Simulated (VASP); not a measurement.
# ZrS (Fm-3m) in VASP: a series of runs

The runs below take ZrS through single point, relaxation of cell and atoms, with LDA.

Everything below comes from runs of VASP 6.6.1. Logs are shortened: lines on timing, memory, paths and dates and some standing lists are left out, and cuts for length are marked.

### 1 The cell of the first run

Symmetry: Fm-3m, No. 225, cubic system. Conventional cell: a = 5.134 Å, b = 5.134 Å, c = 5.134 Å, α = 90.00°, β = 90.00°, γ = 90.00°. Within 3.4 Å of Zr (site symmetry m-3m) lie 6 S at 2.57 Å. S (site symmetry m-3m) has 6 Zr at 2.57 Å within 3.4 Å.

### 2 Single point, LDA

Input file INCAR:

```
SYSTEM = ZrS
ALGO = Normal
EDIFF = 1E-6
ENCUT = 500
GGA = CA
GGA_COMPAT = .False.
ISIF = 2
ISMEAR = -1
LASPH = .True.
LCHARG = .False.
LREAL = .False.
LWAVE = .False.
NBANDS = 16
NELM = 120
PREC = Accurate
SIGMA = 0.02
```

Input file KPOINTS:

```
k-points
0
Gamma
  10 10 10
  0 0 0
```

Input file POSCAR:

```
ZrS
1.0
    0.0000000000      2.5669835012      2.5669835012
    2.5669835012      0.0000000000      2.5669835012
    2.5669835012      2.5669835012      0.0000000000
Zr S
1 1
Direct
    0.0000000000      0.0000000000      0.0000000000
    0.5000000000      0.5000000000      0.5000000000
```

Potentials or basis: VASP PAW LDA potentials, release 64 (Zr_sv, S).

Started as:

```console
$ cat potpaw_LDA.64/Zr_sv/POTCAR potpaw_LDA.64/S/POTCAR > POTCAR
$ mpirun -np 1 vasp_std > vasp.out
```

OUTCAR:

```text
SYSTEM = ZrS
   EDIFF = 1E-6
   ENCUT = 500
   GGA = CA
   ISIF = 2
   ISMEAR = -1
   LASPH = .True.
   LREAL = .False.
   NELM = 120
   PREC = Accurate

 ion  position               nearest neighbor table
   1  0.000  0.000  0.000-   2 2.57   2 2.57   2 2.57   2 2.57   2 2.57   2 2.57
   2  0.500  0.500  0.500-   1 2.57   1 2.57   1 2.57   1 2.57   1 2.57   1 2.57

  LATTYP: Found a face centered cubic cell.
 ALAT       =     5.1339670024

  Lattice vectors:

 A1 = (   0.0000000000,   2.5669835012,   2.5669835012)
 A2 = (   2.5669835012,   0.0000000000,   2.5669835012)
 A3 = (   2.5669835012,   2.5669835012,   0.0000000000)

Analysis of symmetry for initial positions (statically):
=====================================================================
 Subroutine PRICEL returns:
 Original cell was already a primitive cell.

 Routine SETGRP: Setting up the symmetry group for a
 face centered cubic supercell.

 Subroutine GETGRP returns: Found 48 space group operations
 (whereof 48 operations were pure point group operations)
 out of a pool of 48 trial point group operations.

The static configuration has the point symmetry O_h .

Analysis of symmetry for dynamics (positions and initial velocities):
=====================================================================
 Subroutine PRICEL returns:
 Original cell was already a primitive cell.

 Routine SETGRP: Setting up the symmetry group for a
 face centered cubic supercell.

 Subroutine GETGRP returns: Found 48 space group operations
 (whereof 48 operations were pure point group operations)
 out of a pool of 48 trial point group operations.

The dynamic configuration has the point symmetry O_h .

 Subroutine INISYM returns: Found 48 space group operations
 (whereof 48 operations are pure point group operations),
 and found     1 'primitive' translations

----------------------------------------------------------------------------------------

                                     Primitive cell

  volume of cell :      33.8298

  direct lattice vectors                    reciprocal lattice vectors
     0.000000000  2.566983501  2.566983501    -0.194781151  0.194781151  0.194781151
     2.566983501  0.000000000  2.566983501     0.194781151 -0.194781151  0.194781151
     2.566983501  2.566983501  0.000000000     0.194781151  0.194781151 -0.194781151

  length of vectors
     3.630262882  3.630262882  3.630262882     0.337370849  0.337370849  0.337370849

  position of ions in fractional coordinates (direct lattice)
     0.000000000  0.000000000  0.000000000
     0.500000000  0.500000000  0.500000000

  ion indices of the primitive-cell ions
   primitive index   ion index
                 1           1
                 2           2

----------------------------------------------------------------------------------------

 KPOINTS: k-points

Automatic generation of k-mesh.
 Grid dimensions read from file:
 generate k-points for:   10   10   10

 Generating k-lattice:

  Cartesian coordinates                     Fractional coordinates (reciprocal lattice)
    -0.019478115  0.019478115  0.019478115     0.100000000  0.000000000  0.000000000
     0.019478115 -0.019478115  0.019478115     0.000000000  0.100000000  0.000000000
     0.019478115  0.019478115 -0.019478115     0.000000000  0.000000000  0.100000000

  Length of vectors
     0.033737085  0.033737085  0.033737085

  Shift w.r.t. Gamma in fractional coordinates (k-lattice)
     0.000000000  0.000000000  0.000000000

 Subroutine IBZKPT returns following result:
 ===========================================

 Found     47 irreducible k-points:

 Following reciprocal coordinates:
            Coordinates               Weight
  0.000000  0.000000  0.000000      1.000000
  0.100000  0.000000  0.000000      8.000000
  0.200000  0.000000  0.000000      8.000000
  0.300000  0.000000  0.000000      8.000000
  0.400000  0.000000  0.000000      8.000000
  0.500000  0.000000  0.000000      4.000000
[... 16 lines left out ...]
  0.300000  0.300000  0.000000      6.000000
  0.400000  0.300000  0.000000     24.000000
 [... further k-points ...]
   k-points           NKPTS =     47   k-points in BZ     NKDIM =     47   number of bands    NBANDS=     16
   number of dos      NEDOS =    301   number of ions     NIONS =      2
   total plane-waves  NPLWV =  21952
   dimension x,y,z NGX =    28 NGY =   28 NGZ =   28
   dimension x,y,z NGXF=    56 NGYF=   56 NGZF=   56
   ions per type =               1   1
   NGX,Y,Z   is equivalent  to a cutoff of  12.82, 12.82, 12.82 a.u.
   NGXF,Y,Z  is equivalent  to a cutoff of  25.64, 25.64, 25.64 a.u.
 SYSTEM =  ZrS
   PREC   = accura    normal or accurate (medium, high low for compatibility)
   ISTART =      0    job   : 0-new  1-cont  2-samecut
   ICHARG =      2    charge: 1-file 2-atom 10-const
   ISPIN  =      1    spin polarized calculation?
   LNONCOLLINEAR =      F non collinear calculations
   LSORBIT =      F    spin-orbit coupling
   LASPH  =      T    aspherical Exc in radial PAW
   ENCUT  =  500.0 eV  36.75 Ry    6.06 a.u.   6.62  6.62  6.62*2*pi/ulx,y,z
   NELM   =    120;   NELMIN=  2; NELMDL= -5     # of ELM steps
   EDIFF  = 0.1E-05   stopping-criterion for ELM
   LREAL  =      F    real-space projection
   EDIFFG = 0.1E-04   stopping-criterion for IOM
   NSW    =      0    number of steps for IOM
   IBRION =     -1    ionic relax: 0-MD 1-quasi-New 2-CG
   NFREE  =      0    steps in history (QN), initial steepest desc. (CG)
   ISIF   =      2    stress and relaxation
   ISYM   =      2    0-nonsym 1-usesym 2-fastsym
   POTIM  = 0.5000    time-step for ionic-motion
   TEBEG  =    0.0;   TEEND  =   0.0 temperature during run
   PSTRESS=    0.0 pullay stress
   NELECT =      18.0000    total number of electrons
   NUPDOWN=      -1.0000    fix difference up-down
   EMIN   =  10.00;   EMAX   =-10.00  energy-range for DOS
   EFERMI =   0.00;   METHOD = LEGACY
   ISMEAR =    -1;   SIGMA  =   0.02  broadening in eV -4-tet -1-fermi 0-gaus
   EFERMI_NEDOS =   21; number of points for ismear=-14 and -15
   IALGO  =     38    algorithm
   IMIX   =      4    mixing-type and parameters
     AMIX     =   0.40;   BMIX     =  1.00
     AMIX_MAG =   1.60;   BMIX_MAG =  1.00
  volume/ion in A,a.u.               =      16.91       114.15
  Fermi-wavevector in a.u.,A,eV,Ry     =   1.326577  2.506868 23.943636  1.759808
  Thomas-Fermi vector in A             =   2.455954
   LORBIT       =      0    0 simple, 1 ext, 2 COOP (PROOUT), +10 PAW based schemes
   GGA     = CA    functional components
   LHFCALC =     F    Hartree Fock is set to
   AEXX    =    0.0000 exact exchange contribution
   IVDW    =     0    specifies the selected vdW correction
   LEPSILON=     F    determine dielectric tensor
   LRPA    =     F    only Hartree local field effects (RPA)
 non-spin polarized calculation
  energy-cutoff  :      500.00
  volume of cell :       33.83
 maximum number of plane-waves:       889
   NGX = 13   NGY = 13   NGZ = 13

 number of electron      17.9999999 magnetization

 Free energy of the ion-electron system (eV)
  ---------------------------------------------------
  ext. energy  EPLUGINS =         0.00000000
  ---------------------------------------------------
  free energy    TOTEN  =       -17.16772102 eV

  energy without entropy =      -17.16549187  energy(sigma->0) =      -17.16660645

 E-fermi :  11.4493     XC(G=0): -11.8569

 val. band max:       11.4347453060   @ k =  -0.3000   0.4000   0.2000
 cond. band min:      11.4574388653   @ k =  -0.3000   0.4000   0.2000
 fundamental gap:      0.0226935593
 Fermi energy:        11.4493433842

 k-point     1 :       0.0000    0.0000    0.0000
  band No.  band energies     occupation
      1     -38.1844      2.00000
      2     -16.3018      2.00000
      3     -16.3018      2.00000
      4     -16.3018      2.00000
      5      -4.6605      2.00000
      6       7.8902      2.00000
[... 8 lines left out ...]
     15      18.6056      0.00000
     16      24.4102      0.00000

 k-point     2 :       0.1000    0.0000    0.0000
  band No.  band energies     occupation
      1     -38.1808      2.00000
      2     -16.3486      2.00000
      3     -16.3056      2.00000
      4     -16.3056      2.00000
      5      -4.5138      2.00000
      6       7.1117      2.00000
[... 8 lines left out ...]
     15      19.0652      0.00000
     16      23.5086      0.00000

 k-point     3 :       0.2000    0.0000    0.0000
  band No.  band energies     occupation
      1     -38.1714      2.00000
      2     -16.4685      2.00000
      3     -16.3156      2.00000
      4     -16.3156      2.00000
      5      -4.1117      2.00000
      6       5.7235      2.00000
[... 8 lines left out ...]
     15      19.8432      0.00000
     16      22.2979      0.00000

 k-point     4 :       0.3000    0.0000    0.0000
  band No.  band energies     occupation
      1     -38.1597      2.00000
      2     -16.6114      2.00000
      3     -16.3280      2.00000
      4     -16.3280      2.00000
      5      -3.5645      2.00000
      6       4.4041      2.00000
[... 8 lines left out ...]
     15      20.0015      0.00000
     16      20.3452      0.00000

 k-point     5 :       0.4000    0.0000    0.0000
  band No.  band energies     occupation
      1     -38.1503      2.00000
      2     -16.7232      2.00000
      3     -16.3379      2.00000
      4     -16.3379      2.00000
      5      -3.0565      2.00000
      6       3.4340      2.00000
[... 8 lines left out ...]
     15      18.5905      0.00000
     16      18.5905      0.00000

 k-point     6 :       0.5000    0.0000    0.0000
  band No.  band energies     occupation
      1     -38.1467      2.00000
      2     -16.7650      2.00000
      3     -16.3417      2.00000
      4     -16.3417      2.00000
      5      -2.8384      2.00000
      6       3.0639      2.00000
[... 8 lines left out ...]
     15      17.5860      0.00000
     16      17.5860      0.00000

 k-point     7 :       0.1000    0.1000    0.0000
  band No.  band energies     occupation
      1     -38.1796      2.00000
      2     -16.3464      2.00000
      3     -16.3154      2.00000
      4     -16.3154      2.00000
      5      -4.4732      2.00000
      6       6.5461      2.00000
[... 8 lines left out ...]
     15      19.2243      0.00000
     16      23.2380      0.00000

 k-point     8 :       0.2000    0.1000    0.0000
  band No.  band energies     occupation
      1     -38.1721      2.00000
      2     -16.4340      2.00000
      3     -16.3303      2.00000
      4     -16.3222      2.00000
      5      -4.1807      2.00000
      6       5.5931      2.00000
[... 8 lines left out ...]
     15      19.9876      0.00000
     16      21.9799      0.00000

 k-point     9 :       0.3000    0.1000    0.0000
  band No.  band energies     occupation
      1     -38.1613      2.00000
      2     -16.5637      2.00000
      3     -16.3445      2.00000
      4     -16.3340      2.00000
      5      -3.7193      2.00000
      6       4.6319      2.00000
[... 8 lines left out ...]
     15      19.9496      0.00000
     16      20.4732      0.00000
[... 172 lines left out ...]
 k-point    19 :       0.5000    0.2000    0.0000
  band No.  band energies     occupation
      1     -38.1426      2.00000
      2     -16.6861      2.00000
      3     -16.4240      2.00000
      4     -16.3774      2.00000
      5      -3.1808      2.00000
      6       3.8794      2.00000
[... 8 lines left out ...]
     15      18.0769      0.00000
     16      19.5153      0.00000

 k-point    20 :      -0.4000    0.2000    0.0000
  band No.  band energies     occupation
      1     -38.1419      2.00000
      2     -16.6916      2.00000
      3     -16.4462      2.00000
      4     -16.3629      2.00000
      5      -3.0813      2.00000
      6       3.7040      2.00000
[... 8 lines left out ...]
     15      18.8996      0.00000
     16      19.7759      0.00000

 k-point    21 :      -0.3000    0.2000    0.0000
  band No.  band energies     occupation
      1     -38.1469      2.00000
      2     -16.6497      2.00000
      3     -16.4448      2.00000
      4     -16.3421      2.00000
      5      -3.2131      2.00000
      6       3.8366      2.00000
[... 8 lines left out ...]
     15      19.1665      0.00000
     16      19.7038      0.00000

 k-point    22 :      -0.2000    0.2000    0.0000
  band No.  band energies     occupation
      1     -38.1558      2.00000
      2     -16.5851      2.00000
      3     -16.4098      2.00000
      4     -16.3230      2.00000
      5      -3.5200      2.00000
      6       4.3138      2.00000
[... 8 lines left out ...]
     15      19.7775      0.00000
     16      20.3536      0.00000

 k-point    23 :       0.3000    0.3000    0.0000
  band No.  band energies     occupation
      1     -38.1519      2.00000
      2     -16.5619      2.00000
      3     -16.3951      2.00000
      4     -16.3951      2.00000
      5      -3.7509      2.00000
      6       4.4238      2.00000
[... 8 lines left out ...]
     15      19.7351      0.00000
     16      20.6277      0.00000

 k-point    24 :       0.4000    0.3000    0.0000
  band No.  band energies     occupation
      1     -38.1445      2.00000
      2     -16.6120      2.00000
      3     -16.4228      2.00000
      4     -16.4099      2.00000
      5      -3.6347      2.00000
      6       4.4720      2.00000
[... 8 lines left out ...]
     15      19.2965      0.00000
     16      20.5830      0.00000

 [... further k-points ...]

------------------------ aborting loop because EDIFF is reached ----------------------------------------

  FORCE on cell =-STRESS in cart. coord.  units (eV):
  Direction    XX          YY          ZZ          XY          YZ          ZX
  --------------------------------------------------------------------------------------
  -------------------------------------------------------------------------------------
  Total        0.0583799      0.0583799      0.0583799      0.0000000      0.0000000      0.0000000
  in kB        2.7648698      2.7648698      2.7648698      0.0000000      0.0000000      0.0000000
  external PRESSURE =       2.7648698 kB  Pullay stress =       0.0000000 kB

 VOLUME and BASIS-vectors are now :
 -----------------------------------------------------------------------------
  energy-cutoff  :      500.00
  volume of cell :       33.83
      direct lattice vectors                 reciprocal lattice vectors
     0.000000000  2.566983501  2.566983501    -0.194781151  0.194781151  0.194781151
     2.566983501  0.000000000  2.566983501     0.194781151 -0.194781151  0.194781151
     2.566983501  2.566983501  0.000000000     0.194781151  0.194781151 -0.194781151

 POSITION                                       TOTAL-FORCE (eV/Angst)
 -----------------------------------------------------------------------------------
      0.00000      0.00000      0.00000        -0.000000     -0.000000      0.000000
      2.56698      2.56698      2.56698         0.000000      0.000000     -0.000000
 -----------------------------------------------------------------------------------
    total drift:                                0.000000      0.000000      0.000000

  FREE ENERGIE OF THE ION-ELECTRON SYSTEM (eV)
  ---------------------------------------------------
  free  energy   TOTEN  =       -17.1677210192 eV

  energy  without entropy=      -17.1654918718  energy(sigma->0) =      -17.16660645
```

Run time: 26 s. Hardware: 1 thread of Intel Xeon 8481C, shared host; peak memory 0.15 GiB.

Results:

```
Free energy            : -17.1677 eV
Pressure               : 0.3 GPa
Band gap on the k mesh : zero (bands 9 and 10 overlap by 3.12 eV)
```

### 3 Relaxation of cell and atoms, LDA

This run uses another cell than the first one, of 18.09 Å³/atom.

Input file INCAR:

```
  PREC = Accurate
  ENCUT = 500
  EDIFF = 1E-7
  ISMEAR = -1
  SIGMA = 0.02
  LREAL = F
  LASPH = T
  NELM = 120
  ALGO = Normal
  ISIF = 3
  LWAVE = F
  LCHARG = F
  GGA = CA
  IBRION = 2
  NSW = 70
  EDIFFG = -0.005
  GGA_COMPAT = F
  NELMIN = 4
```

Input file KPOINTS:

```
Automatic mesh
0
Gamma
  10 10 10
```

Input file POSCAR:

```
ZrS
1.0
    0.0000000000      2.6250000000      2.6250000000
    2.6250000000      0.0000000000      2.6250000000
    2.6250000000      2.6250000000      0.0000000000
Zr S
1 1
Direct
    0.0000000000      0.0000000000      0.0000000000
    0.5000000000      0.5000000000      0.5000000000
```

Potentials or basis: VASP PAW LDA potentials, release 64 (Zr_sv, S).

Started as:

```console
$ cat potpaw_LDA.64/Zr_sv/POTCAR potpaw_LDA.64/S/POTCAR > POTCAR
$ mpirun -np 1 vasp_std > vasp.out
```

Run time: 51 s. Hardware: 1 thread of Intel Xeon 8481C, shared host; peak memory 0.16 GiB.

It converged, with:

* Free energy: -17.1689 eV
* Relaxed volume: 16.94 Å³/atom
* Relaxed cell: a = 3.632 Å, b = 3.632 Å, c = 3.632 Å, α = 60.00°, β = 60.00°, γ = 60.00°
* Space group after relaxing (to 0.1 Å): Fm-3m (No. 225)
* Energy gained by relaxing: 33.5 meV/atom
* Ionic steps: 4
* Pressure after relaxing: 0.0 GPa

Step by step:
```tsv
step	energy change (eV)	largest force (eV/Å)	pressure (GPa)	volume (Å³)
1	0.0000	0.0000	-8.82	36.18
2	0.0522	0.0000	15.35	31.21
3	-0.0669	0.0000	-0.19	33.93
4	-0.0669	0.0000	0.01	33.88
```

Final structure:
```xyz
2
Lattice="0.0000 2.5683 2.5683 2.5683 0.0000 2.5683 2.5683 2.5683 0.0000" Properties=species:S:1:pos:R:3 pbc="T T T"
Zr    2.5683    0.0000    2.5683
S     2.5683    2.5683    2.5683
```

Levels at points of the mesh, in eV from the Fermi level:
```csv
k point,band 5,band 6,band 7,band 8,band 9,band 10,band 11,band 12,band 13
"(0.00, 0.00, 0.00)",-16.10,-3.56,-3.56,-3.56,-1.58,-1.58,-1.58,-0.85,-0.85
"(0.50, 0.00, 0.00)",-14.29,-8.38,-6.27,-6.27,1.53,1.53,1.92,1.94,5.94
"(0.50, 0.50, 0.00)",-15.21,-6.36,-4.51,-4.51,-3.82,0.45,2.52,2.52,3.01
```

Caveat: the highest band is partly filled, so the run has too few bands. Zero-point motion and thermal expansion aren't in these numbers.

The gap in the log of VASP goes by the Fermi energy; the results here count the filled bands.